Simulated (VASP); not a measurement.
## Hf6NO16 (a cell with a defect): single point with PBE

System: Hf6NO16 (a cell with a defect).

```xyz
23
Lattice="-0.8929 5.2125 5.2776 4.2687 0.0000 5.2726 5.1616 5.2125 -0.0050" Properties=species:S:1:pos:R:3 pbc="T T T"
Hf    0.8861    2.5312    3.6039
Hf    5.2534    7.4834    8.8910
Hf    8.1495    5.0360    3.9893
Hf    3.1497    2.9588    1.3095
Hf    7.6383    7.8569    6.6822
Hf    0.4129    5.3893    6.2531
N     4.1137    4.6517    5.0595
O     6.7253    3.8235    4.8679
O     1.1951    3.7214    5.2172
O     2.4121    1.2500    2.5828
O     6.6603    6.6144    7.8500
O     7.1899    6.5535    5.0899
O     1.7819    6.6077    5.3514
O     1.8889    3.8027    2.5474
O     6.1707    9.2306    7.6925
O     0.0549    1.7365    1.6521
O     4.0622    7.6057    7.2185
O     4.6078    4.4346    0.8370
O     3.6221    4.6932    6.2356
O     4.0929    3.5115    4.4872
O     8.4413    8.5664    8.6821
O     4.5758    5.6499    4.5128
O     3.9023    5.9989    9.4553
```

```yaml
Program: VASP 6.6.1
Task: single point
Functional: PBE
Potentials_or_basis: VASP PAW PBE potentials, release 64 (Hf_pv, N, O)
Cutoff: 520 eV
k_mesh: 1 × 1 × 1, shifted
Occupations: fermi-dirac, width 0.01 eV
Spin: no spin polarisation
Dipole_correction: no
Charge: -1
Further_INCAR_settings: ALGO = Normal; EDIFF = 1e-06; NBANDS = 98; NELECT = 162.0
```

```yaml
Largest_force: 0.497 eV/Å
```

Forces in eV/Å, atoms in the order of the input:
```
Hf   0.329 -0.020  0.144
Hf  -0.121 -0.065 -0.002
Hf   0.220 -0.035  0.114
Hf   0.350 -0.053  0.009
Hf  -0.314 -0.119 -0.159
Hf   0.023  0.059 -0.191
N   -0.023 -0.086  0.082
O    0.040 -0.098 -0.066
O   -0.065  0.042  0.211
O   -0.257 -0.033 -0.022
O    0.125  0.289 -0.099
O    0.151  0.215 -0.064
O   -0.131  0.055  0.082
O   -0.194 -0.113  0.061
O    0.131 -0.057 -0.138
O   -0.146 -0.001  0.050
O   -0.152 -0.091  0.066
O   -0.045  0.061  0.008
O   -0.096 -0.050  0.288
O    0.035 -0.306 -0.146
O    0.069 -0.085 -0.053
O    0.129  0.431 -0.211
O   -0.059  0.060  0.036
```

Levels at points of the mesh, in eV from the Fermi level:
| k point | band 77 | band 78 | band 79 | band 80 | band 81 | band 82 | band 83 | band 84 | band 85 | band 86 |
| --- | --- | --- | --- | --- | --- | --- | --- | --- | --- | --- |
| (0.25, 0.25, 0.25) | -0.46 | -0.38 | -0.29 | -0.18 | -0.03 | 0.13 | 3.30 | 5.06 | 5.39 | 5.58 |

Run time: 3 min on 1 thread of Intel(R) Xeon(R) Processor (Emerald Rapids) (shared host), peak memory 0.42 GiB.

Caveat: the k points lie up to 0.55 Å⁻¹ apart; the cell carries a net charge on a neutralising background, which shifts energy and pressure; the cell is charged against a uniform background, so pressure and absolute levels hang on convention; the standard files for N, O and F lose accuracy on very short bonds; spin-orbit coupling is left out, which moves the levels of the heavy elements.
